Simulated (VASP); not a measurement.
Input of a VASP 6.6.1 run:

The input INCAR:

```
SYSTEM = TlAgS2
PREC = Accurate
ENCUT = 500
EDIFF = 1E-6
ISMEAR = 0
SIGMA = 0.001
LREAL = .False.
LASPH = .True.
NELM = 120
ALGO = Normal
ISIF = 2
LWAVE = .False.
LCHARG = .True.
GGA = PE
LELF = .True.
LVHAR = .True.
NBANDS = 26
GGA_COMPAT = .False.
```

Contents of KPOINTS:

```
regular mesh
0
Gamma
  4 4 4
  0 0 0
```

The input POSCAR:

```
TlAgS2
1.0
    4.1384416178      0.0000000000      0.0000000000
    0.0000000000      4.1384416178      0.0000000000
    0.0000000000      0.0000000000      6.0023381934
Ag S Tl
1 2 1
Direct
    0.0000000000      0.0000000000      0.0000000000
    0.0000000000      0.5000000000      0.2445828520
    0.5000000000      0.0000000000      0.7554171480
    0.5000000000      0.5000000000      0.5000000000
```

Potentials or basis: VASP PAW PBE potentials, release 64 (Ag, S, Tl_d).

The run is started by

```bash
$ cat potpaw_PBE.64/Ag/POTCAR potpaw_PBE.64/S/POTCAR potpaw_PBE.64/Tl_d/POTCAR > POTCAR
$ mpirun -np 1 vasp_std > vasp.out
```

**Question.** What does it give for the pressure?

**Answer.** 1.6 GPa.

**Question.** Estimate the band gap on the k mesh.

**Answer.** Zero (filled and empty bands touch).

**Question.** What does it give for the largest force?

**Answer.** 0.159 eV/Å.

Stress tensor (GPa, compression positive):
```
1.67 0.00 0.00
0.00 1.67 0.00
0.00 0.00 1.48
```

Caveat: the k points lie up to 0.38 Å⁻¹ apart; spin-orbit coupling is left out, which moves the levels of the heavy elements.

Time and hardware: the PBE single point behind this (4 atoms in its input) needed 14 s of wall time on one MPI rank of Intel Xeon 8481C. The host was shared, so the time is rough.
